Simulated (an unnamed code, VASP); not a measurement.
## Two plane-wave programs on GeSO

File INCAR:

```
SYSTEM = GeSO
ALGO = Normal
DIPOL = 0.5 0.5 0.310
EDIFF = 1E-6
ENCUT = 520
GGA = PE
IDIPOL = 3
ISIF = 2
ISMEAR = -1
LASPH = .True.
LCHARG = .False.
LDIPOL = .True.
LREAL = .False.
LWAVE = .False.
NBANDS = 20
NELM = 100
PREC = Accurate
SIGMA = 0.02
```

KPOINTS

```
k-points
0
Gamma
  12 12 1
  0 0 0
```

Contents of POSCAR:

```
GeSO
1.0
    3.0884565971      0.0000000000      0.0000000000
   -1.5442282985      2.6746818716      0.0000000000
    0.0000000000      0.0000000000     29.0143240024
Ge O S
1 1 1
Direct
    0.3333333333      0.6666666667      0.3161502592
    0.6666666667      0.3333333333      0.3524214468
    0.6666666667      0.3333333333      0.2620031369
```

Input for the unnamed code:

```yaml
crystal:
  lattice:
    - [3.0884565971, 0.0, 0.0]
    - [-1.5442282985, 2.6746818716, 0.0]
    - [0.0, 0.0, 29.0143240024]
  atoms:
    - { symbol: Ge, position: [0.3333333333, 0.6666666667, 0.3161502592] }
    - { symbol: O, position: [0.6666666667, 0.3333333333, 0.3524214468] }
    - { symbol: S, position: [0.6666666667, 0.3333333333, 0.2620031369] }
  periodic: [true, true, false]
kpoints:
  mp_grid: { grid: [12, 12, 1] }
  band_path:
    path:
      - [0.0, 0.0, 0.0]
      - [0.5, 0.0, 0.0]
      - [0.3333333333, 0.3333333333, 0.0]
      - [0.0, 0.0833333333, 0.0]
    npoints: 1
hamiltonian:
  xc: pbe
scf:
  occupations: { method: fermi_dirac, width: 0.02 }
  n_extra_bands: 4
output:
  forces: true
  stress: true
  eigenvalues: true
```

Alike in both runs: task single point; functional PBE; k mesh 12 × 12 × 1; occupations fermi-dirac, width 0.02 eV; no spin polarisation.

|  | VASP | unnamed code |
| --- | --- | --- |
| version | VASP 6.6.1 | unnamed code |
| potentials or method | VASP PAW PBE potentials, release 64 (Ge_d, O, S) | plane waves, PAW |
| plane-wave cutoff (eV) | 520 | 420 |
| valence electrons in the cell | 26 | 26 |

The unnamed code gave:

| Item | Value |
| --- | --- |
| rms of the force components (eV/Å) | 0.257 |

Problem. Which values does VASP return?

Solution. rms of the force components (eV/Å): 0.256.

Atom by atom the forces differ by 0.017 eV/Å (rms over components). With one functional, cell and mesh, what is left measures potentials, basis and numerics.

Time and hardware:

|  | unnamed code | VASP |
| --- | --- | --- |
| wall time | 5.7 s | not given |
| run on | 2 threads | 1 core |
| processor | Arm Neoverse V2 | Intel Xeon Platinum 8259CL (Skylake/Cascade Lake) |
| launch command | `dft run input.yaml --threads 2 --pin off --max-ram 2764MiB --backend cpu --events-out ev --progress --plain --runs-dir out` | `mpirun -np 1 vasp_std > vasp.out` |

Each run was timed once on a host shared with other jobs, which can slow it. A run may also have computed things that aren't shown. The unnamed code was a development build. These times show the scale of the cost.
